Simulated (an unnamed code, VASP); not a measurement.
**Two plane-wave programs on Ti3Al**

Contents of INCAR:

```
SYSTEM = Ti3Al
PREC = Accurate
ENCUT = 520
EDIFF = 1E-6
ISMEAR = 0
SIGMA = 0.15
LREAL = .FALSE.
LASPH = .TRUE.
NELM = 80
ALGO = Fast
ISIF = 2
LWAVE = .FALSE.
LCHARG = .FALSE.
NBANDS = 28
```

File KPOINTS:

```
regular mesh
0
G
  15 15 6
  0 0 0
```

POSCAR

```
Ti3Al
1.0
    2.8609400907      0.0000000000      0.0000000000
   -1.4304700453      2.4776467973      0.0000000000
    0.0000000000      0.0000000000      9.0513401041
Ti Al
3 1
Direct
    0.6738043453      0.4398860511      0.0000000000
    0.3308605542      0.6297525170      0.7515223620
    0.3308605542      0.6297525170      0.2484776380
    0.6627777029      0.2752780916      0.5000000000
```

Input for the unnamed code:

```yaml
crystal:
  lattice:
    - [2.8609400907, 0.0, 0.0]
    - [-1.4304700453, 2.4776467973, 0.0]
    - [0.0, 0.0, 9.0513401041]
  atoms:
    - { symbol: Ti, position: [0.6738043453, 0.4398860511, 0.0] }
    - { symbol: Ti, position: [0.3308605542, 0.629752517, 0.751522362] }
    - { symbol: Ti, position: [0.3308605542, 0.629752517, 0.248477638] }
    - { symbol: Al, position: [0.6627777029, 0.2752780916, 0.5] }
basis:
  ecutwfc: 520.0
kpoints:
  mp_grid: { grid: [15, 15, 6] }
hamiltonian:
  xc: lda
  pseudopotentials: { kind: paw, paw: { folder: soft_1 } }
scf:
  occupations: { method: gaussian, width: 0.15 }
output:
  forces: true
  stress: true
  eigenvalues: true
```

Change from the starting cell: mode 4 frozen in at -0.132 Å and mode 5 at +0.264 Å (largest displacements).

Alike in both runs: task single point; functional LDA; k mesh 15 × 15 × 6; occupations gaussian, width 0.15 eV; no spin polarisation.

|  | VASP | unnamed code |
| --- | --- | --- |
| version | VASP 6.6.1 | unnamed code |
| potentials or method | VASP PAW LDA potentials, release 64 (Ti_sv, Al) | scalar-relativistic, plane waves, PAW |
| plane-wave cutoff (eV) | 520 | 520 |
| valence electrons in the cell | 39 | 39 |

The unnamed code gave:

```
gap on the k mesh at the Fermi level (eV)                     : none
pressure (GPa)                                                : -0.6
traceless stress, the component that is largest in VASP (GPa) : -1.38
rms of the force components (eV/Å)                            : 0.139
```

Q: Which values does VASP return?

A: gap on the k mesh at the Fermi level (eV): none; pressure (GPa): -0.7; traceless stress, the component that is largest in VASP (GPa): -1.40; rms of the force components (eV/Å): 0.139.

The unnamed code warns that its potentials were made for another functional, while VASP's fit it. LDA's correlation is that of Perdew and Zunger in VASP and of Perdew and Wang (1992) in the unnamed code. Atom by atom the forces differ by 0.003 eV/Å (rms over components). A gap of «none» marks a metal or a gap that the smearing closes.

Run times:

- unnamed code: 79 s of wall time on 2 threads of an Arm Neoverse N1, started by `dft run input.yaml --threads 2 --pin off --max-ram 4096MiB --backend cpu --events-out ev --progress --plain --runs-dir out`.

Each time is that of a single run on a host shared with other jobs, which can slow it. A time includes anything else that the run computed. The unnamed code was a development build. These times show the scale of the cost.
